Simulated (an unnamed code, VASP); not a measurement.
B2AsN: VASP beside the unnamed code

The input INCAR:

```
PREC = Accurate
ENCUT = 700
EDIFF = 1E-6
ISMEAR = 0
SIGMA = 0.01
LREAL = False
LASPH = True
NELM = 120
ALGO = Normal
ISIF = 2
LWAVE = False
LCHARG = True
GGA = PE
LELF = True
LVHAR = True
NBANDS = 36
GGA_COMPAT = False
```

The input KPOINTS:

```
regular mesh
0
Gamma
  8 8 8
```

Contents of POSCAR:

```
B2AsN
1.0
   -2.1211533922      2.1211533922      4.1533937106
    2.1211533922     -2.1211533922      4.1533937106
    2.1211533922      2.1211533922     -4.1533937106
N B As
2 4 2
Direct
    0.0000000000      0.0000000000      0.0000000000
    0.2500000000      0.7500000000      0.5000000000
    0.6250000000      0.7001349988      0.5751349988
    0.9501349988      0.3750000000      0.0751349988
    0.1250000000      0.0498650012      0.4248650012
    0.2998650012      0.8750000000     -0.0751349988
    0.5000000000      0.5000000000      0.0000000000
    0.7500000000      0.2500000000      0.5000000000
```

Input for the unnamed code:

```yaml
crystal:
  lattice:
    - [-2.1211533922, 2.1211533922, 4.1533937106]
    - [2.1211533922, -2.1211533922, 4.1533937106]
    - [2.1211533922, 2.1211533922, -4.1533937106]
  atoms:
    - { symbol: "N", position: [0.0, 0.0, 0.0] }
    - { symbol: B, position: [0.625, 0.7001349988, 0.5751349988] }
    - { symbol: "N", position: [0.25, 0.75, 0.5] }
    - { symbol: B, position: [0.9501349988, 0.375, 0.0751349988] }
    - { symbol: As, position: [0.5, 0.5, 0.0] }
    - { symbol: B, position: [0.125, 0.0498650012, 0.4248650012] }
    - { symbol: As, position: [0.75, 0.25, 0.5] }
    - { symbol: B, position: [0.2998650012, 0.875, -0.0751349988] }
kpoints:
  mp_grid: { grid: [8, 8, 8] }
  band_path:
    path:
      - [0.0, 0.0, 0.0]
      - [0.0, 0.0, 0.5]
      - [0.25, 0.25, 0.25]
      - [0.0, 0.5, 0.0]
      - [0.5, 0.5, -0.5]
      - [0.3152045585, 0.6847954415, -0.3152045585]
      - [-0.3152045585, 0.3152045585, 0.3152045585]
      - [-0.130409117, 0.130409117, 0.5]
      - [0.5, 0.5, -0.130409117]
      - [-0.041667, 0.036458, -0.036458]
    npoints: 1
hamiltonian:
  xc: pbe
scf:
  occupations: { method: fixed }
  n_extra_bands: 6
output:
  forces: true
  stress: true
  eigenvalues: true
```

Alike in both runs: task single point; functional PBE; k mesh 8 × 8 × 8; no spin polarisation.

```csv
,VASP,unnamed code
version,VASP 6.6.1,unnamed code
potentials or method,"VASP PAW PBE potentials, release 64 (N, B, As_d)","plane waves, PAW"
plane-wave cutoff (eV),700,420
occupations,"gaussian, width 0.01 eV",fixed
valence electrons in the cell,52,52
```

```csv
,VASP,unnamed code,unnamed code less VASP
gap on the k mesh at the Fermi level (eV),2.08,2.08,0.000
pressure (GPa),2.2,2.3,+0.16
rms of the force components (eV/Å),0.082,0.090,+0.0087
```

Time and hardware:

- unnamed code: 9.6 s of wall time on 2 threads of an Arm Neoverse V2, started by `dft run input.yaml --threads 2 --pin off --max-ram 3686MiB --backend cpu --events-out ev --progress --plain --runs-dir out`.

Each time is that of a single run on a shared host, so it is rough. A time includes anything else that the run computed. The unnamed code was a development build. These times show the scale of the cost.
